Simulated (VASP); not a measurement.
Crystal: BeGa2.

```
Be Ga
1.0
     4.40381    0.00000    0.00000
    -2.20190    3.81381    0.00000
     0.00000    0.00000    2.77733
Be Ga
1 2
Direct
  0.00000 0.00000 0.00000
  0.33333 0.66667 0.50000
  0.66667 0.33333 0.50000
```

* Program: VASP 6.6.1
* Task: relaxation of cell and atoms
* Functional: PBE
* Potentials or basis: VASP PAW PBE potentials, release 64 (Be, Ga_d)
* Cutoff: 600 eV
* k mesh: 12 × 12 × 16
* Occupations: gaussian, width 0.1 eV
* Spin: no spin polarisation

At the start: pressure 0.1 GPa; volume 15.55 Å³/atom.

Question: Where does the relaxation end?

Answer: Over 4 steps the energy falls by 26.5 meV/atom and the volume is 15.59 Å³/atom (+0.3 %); space group P6/mmm (No. 191, to 0.1 Å) before and after.

The path:
```tsv
step	energy change (eV)	largest force (eV/Å)	pressure (GPa)	volume (Å³)
1	0.0000	0.0000	0.15	46.65
2	-0.0451	0.0000	-0.19	46.72
3	-0.0645	0.0000	0.64	46.75
4	-0.0795	0.0000	-0.03	46.78
```

Final structure:
```
Be Ga
1.0
     4.55363    0.00000    0.00000
    -2.27682    3.94356    0.00000
     0.00000    0.00000    2.60485
Be Ga
1 2
Direct
  0.00000 0.00000 0.00000
  0.33333 0.66667 0.50000
  0.66667 0.33333 0.50000
```

Timing: the PBE cell relaxation behind this (3 atoms in its input) took 3.4 min of wall time on one MPI rank of Intel Xeon 6975P-C (Granite Rapids). Command: `mpirun -np 1 vasp_std > vasp.out`. The host was shared, so the time is rough.
